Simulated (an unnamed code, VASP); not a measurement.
## GaSb in VASP and in the unnamed code

```
CELL_PARAMETERS angstrom
-1.57592 2.50554 2.80413
1.57592 -2.50554 2.80413
1.57592 2.50554 -2.80413
ATOMIC_POSITIONS crystal
Ga 0.00000 0.00000 0.00000
Sb 0.50000 0.50000 0.00000
```

Alike in both runs: functional LDA; k mesh 16 × 16 × 16; occupations gaussian, width 0.1 eV; no spin polarisation.

The unnamed code relaxed the structure, and its values are those at the end. VASP's run is a single point on that final structure, the one shown.

|  | VASP | unnamed code |
| --- | --- | --- |
| version | VASP 6.6.1 | unnamed code |
| potentials or method | VASP PAW LDA potentials, release 64 (Ga_d, Sb) | scalar-relativistic, plane waves, PAW |
| plane-wave cutoff (eV) | 520 | 420 |
| valence electrons in the cell | 18 | 28 |

|  | VASP | unnamed code | unnamed code less VASP |
| --- | --- | --- | --- |
| gap on the k mesh at the Fermi level (eV) | none | none | - |
| pressure (GPa) | 0.1 | 0.0 | -0.10 |

The unnamed code warns that its potentials were made for another functional, while VASP's fit it. LDA's correlation is that of Perdew and Zunger in VASP and of Perdew and Wang (1992) in the unnamed code. A gap of «none» marks a metal or a gap that the smearing closes. VASP's potentials hold 18 valence electrons a cell and the unnamed code's 28, so a difference there can come from the potentials and not from the codes.

Neither program's run includes spin-orbit coupling.

Time and hardware:

- unnamed code: 60 s of wall time on 2 threads of an Arm Neoverse N1, started by `dft run input.yaml --threads 2 --pin off --max-ram 4096MiB --backend cpu --events-out ev --progress --plain --runs-dir out`.

Each time is that of a single run on a shared host, so it is rough. The unnamed code's time covers its whole relaxation, of 2 steps. The unnamed code was a development build.
